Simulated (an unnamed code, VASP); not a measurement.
## TiAl3: VASP beside the unnamed code

Contents of POSCAR:

```
TiAl3
1.0
    3.8240007105      0.0000000000      0.0000000000
    0.0000000000      3.8240007105      0.0000000000
    0.0000000000      0.0000000000      8.5638300760
Ti Al
2 6
Direct
    0.0000000000      0.0000000000      0.0000000000
    0.5000000000      0.5000000000      0.5000000000
    0.5000000000      0.5000000000      0.0000000000
    0.0000000000      0.5000000000      0.2500000000
    0.5000000000      0.0000000000      0.2500000000
    0.0000000000      0.0000000000      0.5000000000
    0.5000000000      0.0000000000      0.7500000000
    0.0000000000      0.5000000000      0.7500000000
```

The input INCAR.step1:

```
ALGO = Normal
EDIFF = 1E-4
ENCUT = 520
GGA = PE
ISMEAR = 0
LASPH = True
LCHARG = False
LREAL = False
LWAVE = True
NBANDS = 31
NELM = 60
PREC = Accurate
SIGMA = 0.1
```

INCAR.step2

```
ALGO = Normal
EDIFF = 1E-7
ENCUT = 520
ISIF = 2
ISMEAR = 0
ISTART = 1
LASPH = True
LCHARG = False
LMIXTAU = True
LREAL = False
LWAVE = False
METAGGA = R2SCAN
NBANDS = 31
NELM = 60
PREC = Accurate
SIGMA = 0.1
```

The input KPOINTS:

```
k-points
0
Gamma
  10 10 4
```

Input for the unnamed code:

```yaml
crystal:
  lattice:
    - [3.8240007105, 0.0, 0.0]
    - [0.0, 3.8240007105, 0.0]
    - [0.0, 0.0, 8.563830076]
  atoms:
    - { symbol: Ti, position: [0.0, 0.0, 0.0] }
    - { symbol: Ti, position: [0.5, 0.5, 0.5] }
    - { symbol: Al, position: [0.5, 0.5, 0.0] }
    - { symbol: Al, position: [0.0, 0.5, 0.25] }
    - { symbol: Al, position: [0.5, 0.0, 0.25] }
    - { symbol: Al, position: [0.0, 0.0, 0.5] }
    - { symbol: Al, position: [0.5, 0.0, 0.75] }
    - { symbol: Al, position: [0.0, 0.5, 0.75] }
basis:
  ecutwfc: 500
kpoints:
  mp_grid: { grid: [10, 10, 4] }
hamiltonian:
  xc: r2scan
scf:
  occupations: { method: gaussian, width: 0.1 }
output:
  forces: true
  stress: true
  eigenvalues: true
  write_density: true
  write_potential: true
  elf: true
  volumetric_format: npy
```

Alike in both runs: task single point; functional r2SCAN; k mesh 10 × 10 × 4; occupations gaussian, width 0.1 eV; no spin polarisation.

```csv
,VASP,unnamed code
version,VASP 6.6.1,unnamed code
potentials or method,"VASP PAW PBE potentials, release 64 (Ti_sv, Al)","scalar-relativistic, plane waves, PAW"
plane-wave cutoff (eV),520,500
valence electrons in the cell,42,42
```

|  | VASP | unnamed code | unnamed code less VASP |
| --- | --- | --- | --- |
| gap on the k mesh at the Fermi level (eV) | none | none | - |
| pressure (GPa) | -0.1 | 0.0 | +0.09 |
| traceless stress, the component that is largest in VASP (GPa) | 0.10 | 0.08 | -0.022 |

VASP's potentials were made for PBE, not for r2SCAN. A gap of «none» marks a metal or a gap that the smearing closes.

Run times:

|  | VASP | unnamed code |
| --- | --- | --- |
| wall time | not given | 28 s |
| run on | 1 core | 1 thread |
| processor | Intel Xeon Platinum 8259CL (Skylake/Cascade Lake) | Intel Xeon Platinum 8488C (Sapphire Rapids) |
| launch command | `mpirun -np 1 vasp_std > vasp.out` | `dft run input.yaml --threads 1 --pin off --max-ram 2560MiB --backend cpu --events-out ev --progress --plain --runs-dir out` |

Each time is that of a single run on a shared host, so it is rough. A time includes anything else that the run computed. The unnamed code was a development build. These times show the scale of the cost.
